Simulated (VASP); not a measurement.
# B6P6H (a cell with a defect) in VASP: further runs, part 2 of 2

VASP 6.6.1. The steps go on from the part before.

### 4 Single point, PBE

File INCAR:

```
SYSTEM = B6P6H
PREC = Accurate ; ENCUT = 420
EDIFF = 1E-6 ; ISMEAR = 0
SIGMA = 0.05 ; LREAL = .FALSE.
LASPH = .TRUE. ; NELM = 120
ALGO = Normal ; ISIF = 2
LWAVE = .FALSE. ; LCHARG = .TRUE.
GGA = PE ; LELF = .TRUE.
LVHAR = .TRUE. ; NBANDS = 36
NELECT = 48.0 ; GGA_COMPAT = .FALSE.
```

File KPOINTS:

```
Automatic mesh
0
G
  4 6 6
  0 0 0
```

File POSCAR:

```
B6P6H
1.0
    0.0000000000      0.0000000000     -5.3056159552
    4.7996152817      2.7710591750      0.0000000000
    0.0000000001     -5.5421183499      0.0000000000
B P H
6 6 1
Direct
    0.4996208853      0.6666666667      0.6666666667
    0.4996208853      0.3333333333      1.0000000000
    0.4996208853      1.0000000000      0.3333333333
    0.9996208853      0.3333333333      0.3333333333
    0.9996208853      1.0000000000      0.6666666667
    0.9996208853      0.6666666667      0.0000000000
    0.1253791147      0.6666666667      0.6666666667
    0.1253791147      0.3333333333      1.0000000000
    0.1253791147      1.0000000000      0.3333333333
    0.6253791147      0.3333333333      0.3333333333
    0.6253791147      1.0000000000      0.6666666667
    0.6253791147      0.6666666667      0.0000000000
    1.4162875520      1.1111111111      0.8888888889
```

Launch:

```console
$ cat potpaw_PBE.64/B/POTCAR potpaw_PBE.64/P/POTCAR potpaw_PBE.64/H/POTCAR > POTCAR
$ mpirun -np 1 vasp_std > vasp.out
```

Run time: 5.3 min. Hardware: 1 thread of Oxide Virtual Turin-like, shared host; peak memory 0.32 GiB.

Results (log left out):

- Free energy: -86.0153 eV
- Largest force: 3.337 eV/Å

Forces in eV/Å, atoms in the order of the input:
```
B   -0.148 -0.091  0.192
B    3.071 -0.944 -0.900
B    0.092 -0.278  0.412
B   -0.031  0.018 -0.234
B    0.138 -0.218 -0.314
B    0.004  0.063 -0.206
P   -0.154 -0.057  0.356
P    0.607 -0.222  1.616
P    0.038  0.066  0.404
P    0.087 -0.192 -0.478
P   -1.737  1.809 -2.046
P   -0.092  0.368 -0.327
H   -1.875 -0.323  1.525
```

Levels at points of the mesh, in eV from the Fermi level:
| k point | band 21 | band 22 | band 23 | band 24 | band 25 | band 26 | band 27 | band 28 |
| --- | --- | --- | --- | --- | --- | --- | --- | --- |
| (0.00, 0.00, 0.00) | -2.34 | -0.77 | -0.51 | -0.19 | 0.19 | 0.94 | 2.14 | 2.49 |
| (0.50, 0.00, 0.00) | -2.20 | -1.71 | -1.31 | -1.28 | 1.23 | 2.63 | 2.99 | 3.06 |
| (0.00, 0.50, 0.00) | -2.46 | -2.41 | -2.35 | -2.24 | 0.52 | 2.30 | 2.80 | 3.12 |
| (0.00, 0.00, 0.50) | -2.47 | -2.43 | -2.32 | -2.21 | 0.67 | 1.62 | 2.99 | 3.41 |
| (0.00, 0.50, 0.50) | -2.47 | -2.42 | -2.21 | -2.16 | 0.99 | 1.47 | 2.80 | 3.17 |
| (0.50, 0.50, 0.00) | -3.60 | -3.50 | -3.48 | -3.40 | 0.95 | 1.99 | 2.28 | 2.47 |
| (0.50, 0.00, 0.50) | -3.60 | -3.51 | -3.47 | -3.40 | 0.96 | 1.96 | 2.19 | 2.53 |
| (0.50, 0.50, 0.50) | -3.60 | -3.50 | -3.46 | -3.39 | 1.12 | 1.78 | 2.29 | 2.41 |

Caveat: the cell carries a net charge on a neutralising background, which shifts energy and pressure; the cell is charged against a uniform background, so pressure and absolute levels hang on convention.

### 5 Single point, PBE

File INCAR:

```
SYSTEM = B6P6H
PREC = Accurate
ENCUT = 420
EDIFF = 1E-6
ISMEAR = 0
SIGMA = 0.05
LREAL = .FALSE.
LASPH = .TRUE.
NELM = 120
ALGO = Normal
ISIF = 2
LWAVE = .FALSE.
LCHARG = .TRUE.
GGA = PE
LELF = .TRUE.
LVHAR = .TRUE.
NBANDS = 36
NELECT = 48.0
GGA_COMPAT = .FALSE.
```

KPOINTS is that of step 4.

Changes to POSCAR since step 4:

```diff
@@ -20,2 +20,2 @@
     0.6253791147      0.6666666667      0.0000000000
-    1.4162875520      1.1111111111      0.8888888889
+    0.9996208853      1.0833333333      0.8333333333
```

Potentials or basis: VASP PAW PBE potentials, release 64 (B, P, H).

Launch:

```console
$ cat potpaw_PBE.64/B/POTCAR potpaw_PBE.64/P/POTCAR potpaw_PBE.64/H/POTCAR > POTCAR
$ mpirun -np 1 vasp_std > vasp.out
```

OUTCAR:

```text
SYSTEM = B6P6H
   PREC = Accurate
   ENCUT = 420
   EDIFF = 1E-6
   ISMEAR = 0
   LREAL = .FALSE.
   LASPH = .TRUE.
   NELM = 120
   ISIF = 2
   GGA = PE
   NELECT = 48.0

 ion  position               nearest neighbor table
   1  0.500  0.667  0.667-  11 1.96  12 1.96  10 1.96   7 1.99
   2  0.500  0.333  0.000-  11 1.96  10 1.96  12 1.96   8 1.99
   3  0.500  0.000  0.333-  10 1.96  12 1.96  11 1.96   9 1.99
   4  1.000  0.333  0.333-   9 1.96   8 1.96   7 1.96  10 1.99
   5  1.000  0.000  0.667-  13 0.80   7 1.96   8 1.96   9 1.96  11 1.99
   6  1.000  0.667  0.000-   9 1.96   7 1.96   8 1.96  12 1.99
   7  0.125  0.667  0.667-   5 1.96   6 1.96   4 1.96   1 1.99
   8  0.125  0.333  0.000-  13 1.39   5 1.96   4 1.96   6 1.96   2 1.99
   9  0.125  0.000  0.333-   4 1.96   6 1.96   5 1.96   3 1.99
  10  0.625  0.333  0.333-   3 1.96   2 1.96   1 1.96   4 1.99
  11  0.625  0.000  0.667-   1 1.96   2 1.96   3 1.96   5 1.99
  12  0.625  0.667  0.000-   3 1.96   1 1.96   2 1.96   6 1.99
  13  1.000  0.083  0.833-   5 0.80   8 1.39

  LATTYP: Found a hexagonal cell.
 ALAT       =     5.5421183498
[... 1149 lines left out ...]
------------------------ aborting loop because EDIFF is reached ----------------------------------------

  FORCE on cell =-STRESS in cart. coord.  units (eV):
  Direction    XX          YY          ZZ          XY          YZ          ZX
  --------------------------------------------------------------------------------------
  -------------------------------------------------------------------------------------
  Total       -1.3413073      5.1068669     -9.4222689     -9.7101391      0.9353301     -1.9467427
  in kB      -15.2272271     57.9758450   -106.9665638   -110.2346180     10.6183604    -22.1004494
  external PRESSURE =     -21.4059820 kB  Pullay stress =       0.0000000 kB

 VOLUME and BASIS-vectors are now :
 -----------------------------------------------------------------------------
  energy-cutoff  :      420.00
  volume of cell :      141.13
      direct lattice vectors                 reciprocal lattice vectors
     0.000000000  0.000000000 -5.305615955     0.000000000  0.000000000 -0.188479530
     4.799615282  2.771059175  0.000000000     0.208350033  0.000000000  0.000000000
     0.000000000 -5.542118350  0.000000000     0.104175016 -0.180436421  0.000000000

 POSITION                                       TOTAL-FORCE (eV/Angst)
 -----------------------------------------------------------------------------------
      3.19974     -1.84737     -2.65080         0.045161      0.018920     -0.245061
      1.59987      0.92369     -2.65080        -0.292086      0.115227     -0.276542
      0.00000     -1.84737     -2.65080         0.020324     -0.033230     -0.187743
      1.59987     -0.92369     -5.30360        -0.245877      0.130809      0.444574
      0.00000     -3.69475     -5.30360       -14.929575     24.425040      0.660790
      3.19974      1.84737     -5.30360        -0.361304      0.113446      0.643023
      3.19974     -1.84737     -0.66521        -0.466567      0.124075     -0.606758
      1.59987      0.92369     -0.66521         4.182059     -1.107789     -2.508741
      0.00000     -1.84737     -0.66521         0.278054     -0.199218     -0.669303
      1.59987     -0.92369     -3.31802        -0.009298     -0.120149      0.358482
      0.00000     -3.69475     -3.31802        -0.276147      0.329100      0.743028
      3.19974      1.84737     -3.31802         0.072662      0.056051      0.419572
      0.39997     -4.38751     -5.30360        11.982593    -23.852282      1.224680
 -----------------------------------------------------------------------------------
    total drift:                               -0.000079      0.000067      0.000016

  FREE ENERGIE OF THE ION-ELECTRON SYSTEM (eV)
  ---------------------------------------------------
  free  energy   TOTEN  =       -81.6807535199 eV

  energy  without entropy=      -81.6807535199  energy(sigma->0) =      -81.68075352
```

Wall time 5.3 min (1 thread of Oxide Virtual Turin-like, shared host); peak memory 0.33 GiB.

What came out:

```yaml
Free_energy: -81.6808 eV
Largest_force: 28.634 eV/Å
```

Forces in eV/Å, atoms in the order of the input:
```
B     0.045   0.019  -0.245
B    -0.292   0.115  -0.277
B     0.020  -0.033  -0.188
B    -0.246   0.131   0.445
B   -14.930  24.425   0.661
B    -0.361   0.113   0.643
P    -0.467   0.124  -0.607
P     4.182  -1.108  -2.509
P     0.278  -0.199  -0.669
P    -0.009  -0.120   0.358
P    -0.276   0.329   0.743
P     0.073   0.056   0.420
H    11.983 -23.852   1.225
```

Caveat: the cell carries a net charge on a neutralising background, which shifts energy and pressure; the cell is charged against a uniform background, so pressure and absolute levels hang on convention; atoms lie so close that the PAW spheres overlap strongly, which falsifies energies and pressures.

### 6 Single point, PBE

File INCAR:

```
PREC = Accurate
ENCUT = 420
EDIFF = 1E-6
ISMEAR = 0
SIGMA = 0.05
LREAL = F
LASPH = T
NELM = 120
ALGO = Normal
ISIF = 2
LWAVE = F
LCHARG = T
GGA = PE
LELF = T
LVHAR = T
NBANDS = 36
NELECT = 48.0
GGA_COMPAT = F
```

File KPOINTS:

```
Automatic mesh
0
Gamma
  4 6 6
```

Changes to POSCAR since step 5:

```diff
@@ -20,2 +20,2 @@
     0.6253791147      0.6666666667      0.0000000000
-    0.9996208853      1.0833333333      0.8333333333
+    1.3329542186      1.0833333333      0.8333333333
```

Potentials or basis: VASP PAW PBE potentials, release 64 (B, P, H).

Launch:

```console
$ cat potpaw_PBE.64/B/POTCAR potpaw_PBE.64/P/POTCAR potpaw_PBE.64/H/POTCAR > POTCAR
$ mpirun -np 1 vasp_std > vasp.out
```

It took 2.8 min on 1 thread of Oxide Virtual Turin-like, shared host; peak memory 0.32 GiB.

The run converged. Its results:

- Free energy: -86.0868 eV
- Largest force: 2.100 eV/Å

Forces on the atoms (eV/Å):
```
B   -0.120 -0.066 -0.054
B   -0.121 -0.469 -0.334
B    0.013 -0.133  0.033
B   -0.139  0.027 -0.103
B   -0.178  0.055 -0.031
B    0.102  0.296 -0.131
P   -0.352 -0.089  0.321
P    0.901 -0.655  1.780
P    0.013  0.030  0.192
P   -0.111 -0.041 -0.085
P   -0.844  0.813 -1.133
P   -0.006  0.321  0.034
H    0.840 -0.090 -0.489
```

Levels at points of the mesh, in eV from the Fermi level:
```tsv
k point	band 21	band 22	band 23	band 24	band 25	band 26	band 27	band 28
(0.00, 0.00, 0.00)	-2.21	-0.69	-0.21	-0.09	0.09	0.99	2.43	2.61
(0.50, 0.00, 0.00)	-1.86	-1.44	-1.40	-1.33	0.60	2.76	3.08	3.18
(0.00, 0.50, 0.00)	-2.36	-2.31	-2.28	-2.16	0.37	2.42	2.92	3.43
(0.00, 0.00, 0.50)	-2.41	-2.30	-2.26	-2.15	1.03	1.39	3.07	3.48
(0.00, 0.50, 0.50)	-2.41	-2.33	-2.11	-2.09	1.00	1.55	2.80	3.35
(0.50, 0.50, 0.00)	-3.58	-3.47	-3.40	-3.38	0.77	2.12	2.24	2.54
(0.50, 0.00, 0.50)	-3.56	-3.45	-3.40	-3.38	0.85	1.95	2.15	2.62
(0.50, 0.50, 0.50)	-3.49	-3.43	-3.43	-3.36	0.73	2.03	2.11	2.56
```

Caveat: the cell carries a net charge on a neutralising background, which shifts energy and pressure; the cell is charged against a uniform background, so pressure and absolute levels hang on convention.

### 7 Single point, PBE

File INCAR:

```
  PREC = Accurate
  ENCUT = 420
  EDIFF = 1E-6
  ISMEAR = 0
  SIGMA = 0.05
  LREAL = F
  LASPH = T
  NELM = 120
  ALGO = Normal
  ISIF = 2
  LWAVE = F
  LCHARG = T
  GGA = PE
  LELF = T
  LVHAR = T
  NELECT = 48.0
  NBANDS = 36
  GGA_COMPAT = F
```

File KPOINTS:

```
regular mesh
0
Gamma
  4 6 6
```

Changes to POSCAR since step 6:

```diff
@@ -20,2 +20,2 @@
     0.6253791147      0.6666666667      0.0000000000
-    1.3329542186      1.0833333333      0.8333333333
+    1.6662875520      1.1388888889      0.9444444444
```

Launch:

```console
$ cat potpaw_PBE.64/B/POTCAR potpaw_PBE.64/P/POTCAR potpaw_PBE.64/H/POTCAR > POTCAR
$ mpirun -np 1 vasp_std > vasp.out
```

Wall time 2.3 min (1 thread of Oxide Virtual Turin-like, shared host); peak memory 0.32 GiB.

The run converged. Its results:

```yaml
Free_energy: -85.7310 eV
Largest_force: 5.711 eV/Å
```

Forces on the atoms (eV/Å):
```
B    0.143 -0.028  0.473
B    1.500 -0.328  1.053
B    0.376  0.371  0.641
B   -0.014  0.002 -0.272
B   -0.051  0.058 -0.494
B    0.075  0.066 -0.400
P   -0.026 -0.004  0.242
P   -0.325 -0.091  0.222
P    0.015  0.004  0.238
P    0.554 -1.338 -0.380
P   -3.818  4.245 -0.102
P   -0.292 -0.088 -0.704
H    1.863 -2.868 -0.517
```

Levels at points of the mesh, in eV from the Fermi level:
```tsv
k point	band 21	band 22	band 23	band 24	band 25	band 26	band 27	band 28
(0.00, 0.00, 0.00)	-2.33	-0.66	-0.32	-0.14	0.28	1.07	1.96	2.48
(0.50, 0.00, 0.00)	-2.13	-1.79	-1.13	-1.11	1.35	2.78	2.95	3.13
(0.00, 0.50, 0.00)	-2.50	-2.27	-2.17	-2.14	0.70	1.64	3.02	3.43
(0.00, 0.00, 0.50)	-2.33	-2.28	-2.21	-2.19	0.14	2.61	2.91	3.14
(0.00, 0.50, 0.50)	-2.42	-2.24	-2.15	-2.08	0.96	1.70	2.77	3.28
(0.50, 0.50, 0.00)	-3.45	-3.40	-3.39	-3.23	1.11	1.94	2.48	2.62
(0.50, 0.00, 0.50)	-3.45	-3.41	-3.38	-3.24	0.49	2.20	2.46	2.65
(0.50, 0.50, 0.50)	-3.46	-3.41	-3.38	-3.23	1.35	1.69	2.43	2.54
```

Caveat: the cell carries a net charge on a neutralising background, which shifts energy and pressure; the cell is charged against a uniform background, so pressure and absolute levels hang on convention.
